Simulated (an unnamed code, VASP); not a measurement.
# Ca in VASP and in the unnamed code

Contents of INCAR:

```
SYSTEM = Ca
ALGO     = Fast           ! electronic algorithm
EDIFF    = 1E-6           ! SCF threshold, eV
ENCUT    = 520            ! plane-wave cutoff, eV
GGA      = PE             ! functional
ISIF     = 2              ! what is computed and relaxed
ISMEAR   = 0              ! smearing method
LASPH    = .True.         ! aspherical terms in the spheres
LCHARG   = .False.        ! write CHGCAR
LREAL    = .False.        ! projectors in reciprocal space
LWAVE    = .False.        ! write WAVECAR
NBANDS   = 11             ! bands
NELM     = 100            ! most SCF steps
PREC     = Accurate       ! precision mode
SIGMA    = 0.15           ! smearing width, eV
```

File KPOINTS:

```
k-points
0
Gamma
  14 14 14
  0 0 0
```

The input POSCAR:

```
Ca
1.0
    0.0000000000      2.5706640000      3.0177360000
    2.5706640000      0.0000000000      3.0177360000
    2.5706640000      2.5706640000      0.0000000000
Ca
1
Direct
    0.0000000000      0.0000000000      0.0000000000
```

Input for the unnamed code:

```yaml
crystal:
  lattice:
    - [0.0, 2.570664, 3.017736]
    - [2.570664, 0.0, 3.017736]
    - [2.570664, 2.570664, 0.0]
  atoms:
    - { symbol: Ca, position: [0.0, 0.0, 0.0] }
basis:
  ecutwfc: 420
kpoints:
  mp_grid: { grid: [14, 14, 14] }
hamiltonian:
  xc: pbe
scf:
  occupations: { method: gaussian, width: 0.15 }
output:
  forces: true
  stress: true
  eigenvalues: true
```

Change from the starting cell: strain -0.080 along x and y, +0.080 along z, atoms carried along.

Alike in both runs: task single point; functional PBE; k mesh 14 × 14 × 14; occupations gaussian, width 0.15 eV; no spin polarisation.

```csv
,VASP,unnamed code
version,VASP 6.6.1,unnamed code
potentials or method,"VASP PAW PBE potentials, release 64 (Ca_sv)","scalar-relativistic, plane waves, PAW"
plane-wave cutoff (eV),520,420
valence electrons in the cell,10,10
```

|  | VASP | unnamed code | unnamed code less VASP |
| --- | --- | --- | --- |
| gap on the k mesh at the Fermi level (eV) | none | none | - |
| pressure (GPa) | 1.0 | 1.0 | 0.00 |
| traceless stress, the component that is largest in VASP (GPa) | -1.57 | -1.57 | 0.000 |

A gap of «none» marks a metal or a gap that the smearing closes.

Time and hardware:

- unnamed code: 4.4 s of wall time on 1 thread of an Arm Neoverse V1, started by `dft run input.yaml --threads 1 --pin off --max-ram 2560MiB --backend cpu --events-out ev --progress --plain --runs-dir out`.

Each run was timed once on a host shared with other jobs, which can slow it. A time includes anything else that the run computed. The unnamed code was a development build. These times show the scale of the cost.
